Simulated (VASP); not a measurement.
Write the native input for VASP 6.6.1 that does the following.

* Task: single point
* Functional: r2SCAN
* Potentials or basis: VASP PAW PBE potentials, release 64 (Mg, Se, Cd)
* Cutoff: 520 eV
* k mesh: 6 × 6 × 6
* Occupations: fermi-dirac, width 0.02 eV
* Spin: no spin polarisation
* Dipole correction: no
* Further INCAR settings: ALGO = Normal; EDIFF = 1e-06; NBANDS = 31

Crystal: Mg3CdSe4.

```
Mg Se Cd
1.0
    -2.76779    2.76779    5.54528
     2.76779   -2.76779    5.54528
     2.76779    2.76779   -5.54528
Mg Se Cd
3 4 1
Direct
  0.75000 0.25000 0.50000
  0.00000 0.00000 0.00000
  0.25000 0.75000 0.50000
  0.50000 0.00000 0.50000
  0.75613 0.75613 0.00000
  0.00000 0.50000 0.50000
  0.24387 0.24387 0.00000
  0.50000 0.50000 0.00000
```

The input as run:

POSCAR

```
Mg3CdSe4
1.0
   -2.7677918182      2.7677918182      5.5452788832
    2.7677918182     -2.7677918182      5.5452788832
    2.7677918182      2.7677918182     -5.5452788832
Mg Se Cd
3 4 1
Direct
    0.7500000000      0.2500000000      0.5000000000
    0.0000000000      0.0000000000      0.0000000000
    0.2500000000      0.7500000000      0.5000000000
    0.5000000000      0.0000000000      0.5000000000
    0.7561266740      0.7561266740      0.0000000000
    0.0000000000      0.5000000000      0.5000000000
    0.2438733260      0.2438733260      0.0000000000
    0.5000000000      0.5000000000      0.0000000000
```

INCAR.step1

```
SYSTEM = Mg3CdSe4
  PREC = Accurate
  ENCUT = 520
  ISMEAR = -1
  SIGMA = 0.02
  LREAL = .FALSE.
  LASPH = .TRUE.
  NELM = 60
  NBANDS = 31
  GGA = PE
  ALGO = Normal
  EDIFF = 1E-4
  LWAVE = .TRUE.
  LCHARG = .FALSE.
```

INCAR.step2

```
SYSTEM = Mg3CdSe4
  PREC = Accurate
  ENCUT = 520
  EDIFF = 1E-6
  ISMEAR = -1
  SIGMA = 0.02
  LREAL = .FALSE.
  LASPH = .TRUE.
  NELM = 60
  ALGO = Normal
  ISIF = 2
  LWAVE = .FALSE.
  LCHARG = .TRUE.
  METAGGA = R2SCAN
  LMIXTAU = .TRUE.
  LELF = .TRUE.
  LVHAR = .TRUE.
  NBANDS = 31
  ISTART = 1
```

KPOINTS

```
Automatic mesh
0
G
  6 6 6
  0 0 0
```

Potentials or basis: VASP PAW PBE potentials, release 64 (Mg, Se, Cd).

The run is started by

```bash
$ cat potpaw_PBE.64/Mg/POTCAR potpaw_PBE.64/Se/POTCAR potpaw_PBE.64/Cd/POTCAR > POTCAR
$ cp INCAR.step1 INCAR
$ mpirun -np 1 vasp_std > vasp.out
$ cp INCAR.step2 INCAR
$ mpirun -np 1 vasp_std > vasp.out
```

Results of the run:

```yaml
Pressure: -0.1 GPa
Largest_force: 0.033 eV/Å
Band_gap_on_the_k_mesh: 0.77 eV (least direct gap 1.60 eV)
```

Caveat: semilocal functionals underestimate gaps, and a narrow one can read as zero; the PAW data sets were made with another functional, which shifts forces and pressure a little.

Run time: 7.1 min on 1 thread of Intel(R) Xeon(R) 6975P-C (Granite Rapids), with other jobs on the host, peak memory 0.46 GiB.
